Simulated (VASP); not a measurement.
Write the native input for VASP 6.6.1 that does the following.

```
Task                   : single point
Functional             : r2SCAN
Potentials or basis    : VASP PAW PBE potentials, release 64 (Ti_sv, B)
Cutoff                 : 550 eV
k mesh                 : 20 × 20 × 20
Occupations            : gaussian, width 0.15 eV
Spin                   : no spin polarisation
Dipole correction      : no
Further INCAR settings : ALGO = Normal; EDIFF = 1e-06; NBANDS = 14
```

The system is TiB.

```
CELL_PARAMETERS angstrom
0.00000 2.10100 2.10100
2.10100 0.00000 2.10100
2.10100 2.10100 0.00000
ATOMIC_POSITIONS crystal
Ti 0.83244 0.72252 0.72252
B 0.00000 0.00000 0.00000
```

This cell differs from its parent crystal: all Ti atoms moved -0.200 Å, as atom 1 towards its neighbour atom 2 (B) at 1.820 Å.

One way to write it, as run:

POSCAR

```
TiB
1.0
    0.0000000000      2.1010000000      2.1010000000
    2.1010000000      0.0000000000      2.1010000000
    2.1010000000      2.1010000000      0.0000000000
Ti B
1 1
Direct
    0.8324393530      0.7225202157      0.7225202157
    0.0000000000      0.0000000000      0.0000000000
```

INCAR.step1

```
  PREC = Accurate
  ENCUT = 550
  ISMEAR = 0
  SIGMA = 0.15
  LREAL = F
  LASPH = T
  NELM = 120
  NBANDS = 14
  GGA = PE
  ALGO = Normal
  EDIFF = 1E-5
  LWAVE = T
  LCHARG = F
  GGA_COMPAT = F
```

INCAR.step2

```
  PREC = Accurate
  ENCUT = 550
  EDIFF = 1E-6
  ISMEAR = 0
  SIGMA = 0.15
  LREAL = F
  LASPH = T
  NELM = 120
  ALGO = Normal
  ISIF = 2
  LWAVE = F
  LCHARG = F
  METAGGA = R2SCAN
  LMIXTAU = T
  NBANDS = 14
  ISTART = 1
  GGA_COMPAT = F
```

KPOINTS

```
regular mesh
0
Gamma
  20 20 20
```

Potentials or basis: VASP PAW PBE potentials, release 64 (Ti_sv, B).

Command:

```sh
$ cat potpaw_PBE.64/Ti_sv/POTCAR potpaw_PBE.64/B/POTCAR > POTCAR
$ cp INCAR.step1 INCAR
$ mpirun -np 1 vasp_std > vasp.out
$ cp INCAR.step2 INCAR
$ mpirun -np 1 vasp_std > vasp.out
```

Results of the run:

```yaml
Pressure: 123.2 GPa
Largest_force: 2.379 eV/Å
Band_gap_on_the_k_mesh: zero (an odd number of electrons rules out a gap without spin polarisation)
```

Caveat: the cell differs from its parent crystal (all Ti atoms moved -0.200 Å, as atom 1 towards its neighbour atom 2 (B) at 1.820 Å); the cell stands under pressure; the PAW data sets were made with another functional, which shifts forces and pressure a little; an odd number of electrons without spin polarisation forces a metal; a magnetic or distorted state may lie lower.

Run time: 20 min on 1 thread of Oxide Virtual Turin-like Processor, on a shared host, peak memory 0.31 GiB.
